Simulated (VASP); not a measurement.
Input of a VASP 6.6.1 run:

INCAR

```
  PREC = Accurate
  ENCUT = 400
  EDIFF = 1E-6
  ISMEAR = 0
  SIGMA = 0.1
  LREAL = False
  LASPH = True
  NELM = 120
  ALGO = Normal
  ISIF = 2
  LWAVE = False
  LCHARG = False
  LDIPOL = True
  IDIPOL = 3
  DIPOL = 0.5 0.5 0.500
  GGA = PE
  NBANDS = 14
  GGA_COMPAT = False
  NELMDL = -8
```

The input KPOINTS:

```
regular mesh
0
Gamma
  6 6 1
```

POSCAR

```
Bi
1.0
    3.3393094100      0.0000000000      0.0000000000
   -1.6696547000      2.8919262500      0.0000000000
    0.0000000000      0.0000000000     14.0000000000
Bi
1
Direct
    0.0000000000      0.0000000000      0.5000000000
```

Potentials or basis: VASP PAW PBE potentials, release 64 (Bi_d).

Run with:

```sh
$ cat potpaw_PBE.64/Bi_d/POTCAR > POTCAR
$ mpirun -np 1 vasp_std > vasp.out
```

What does it give for the band gap on the k mesh?

Zero (an odd number of electrons rules out a gap without spin polarisation).

Caveat: spin-orbit coupling is left out, which moves the levels of the heavy elements.

The PBE single point behind this took 19 s on one MPI rank of Intel Xeon 8481C. The host was shared with other jobs, which can slow a run.
